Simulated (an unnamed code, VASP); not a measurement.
**Hf3ZrS8: VASP beside the unnamed code**

```
Zr Hf S
1.0
     7.16230    0.00000    0.00000
    -3.58115    6.20273    0.00000
     0.00000    0.00000    5.95821
Zr Hf S
1 3 8
Direct
  0.00000 0.00000 0.00000
  0.00000 0.50000 0.00000
  0.50000 0.00000 0.00000
  0.50000 0.50000 0.00000
  0.33333 0.16667 0.76395
  0.33333 0.66667 0.76395
  0.83333 0.16667 0.76395
  0.83333 0.66667 0.76395
  0.16667 0.33333 0.23605
  0.16667 0.83333 0.23605
  0.66667 0.33333 0.23605
  0.66667 0.83333 0.23605
```

Alike in both runs: task relaxation of cell and atoms; functional PBE; k mesh 3 × 3 × 4; occupations gaussian, width 0.1 eV; no spin polarisation.

|  | VASP | unnamed code |
| --- | --- | --- |
| version | VASP 6.6.1 | unnamed code |
| potentials or method | VASP PAW PBE potentials, release 64 (Zr_sv, Hf_pv, S), cutoff 600 eV | scalar-relativistic, plane waves, PAW |
| valence electrons in the cell | 90 | 138 |

The unnamed code gave:

| Property | Result |
| --- | --- |
| gap on the k mesh at the Fermi level, each at its own relaxed structure (eV) | 1.17 |
| relaxed volume (Å³/atom) | 25.52 |
| relaxed cell length with the largest relative difference (Å) | 6.588 |

What did VASP give for the same quantities?

gap on the k mesh at the Fermi level, each at its own relaxed structure (eV): 1.18; relaxed volume (Å³/atom): 25.59; relaxed cell length with the largest relative difference (Å): 6.623.

VASP's potentials hold 90 valence electrons a cell and the unnamed code's 138, so a difference there can come from the potentials and not from the codes.

Neither program's run includes spin-orbit coupling. Noted on VASP's run: the volume moved by over 15 %.

How long it took:

- unnamed code: 112 s of wall time on 1 thread of an Arm Neoverse V2, started by `dft run input.yaml --threads 1 --pin off --max-ram 2560MiB --backend cpu --events-out ev --progress --plain --runs-dir out`.

Each time is that of a single run on a host shared with other jobs, which can slow it. The unnamed code's time covers its whole relaxation, of 7 steps. The unnamed code was a development build.
